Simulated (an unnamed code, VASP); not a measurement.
# W: VASP beside the unnamed code

```
W
1.0
    -1.56747    1.56747    1.56747
     1.56747   -1.56747    1.56747
     1.56747    1.56747   -1.56747
W
1
Cartesian
  0.0000 0.0000 0.0000
```

Alike in both runs: functional LDA; k mesh 16 × 16 × 16; occupations gaussian, width 0.1 eV; no spin polarisation.

The unnamed code relaxed the structure, and its values are those at the end. VASP's run is a single point on that final structure, the one shown.

```csv
,VASP,unnamed code
version,VASP 6.6.1,unnamed code
potentials or method,"VASP PAW LDA potentials, release 64 (W_sv), cutoff 520 eV","scalar-relativistic, plane waves, PAW"
valence electrons in the cell,14,14
```

|  | VASP | unnamed code | unnamed code less VASP |
| --- | --- | --- | --- |
| gap on the k mesh at the Fermi level (eV) | none | none | - |
| pressure (GPa) | 1.9 | 0.0 | -1.92 |

LDA's correlation is that of Perdew and Zunger in VASP and of Perdew and Wang (1992) in the unnamed code. A gap of «none» marks a metal or a gap that the smearing closes.

Neither program's run includes spin-orbit coupling.

Time and hardware:

- unnamed code: 2.2 s of wall time on 4 threads of an Arm Neoverse V1, started by `dft run input.yaml --threads 4 --pin off --max-ram 10240MiB --backend cpu --events-out ev --progress --plain --runs-dir out`.

Each run was timed once on a shared host, so it is rough. The unnamed code's time covers its whole relaxation, of 4 steps. The unnamed code was a development build.
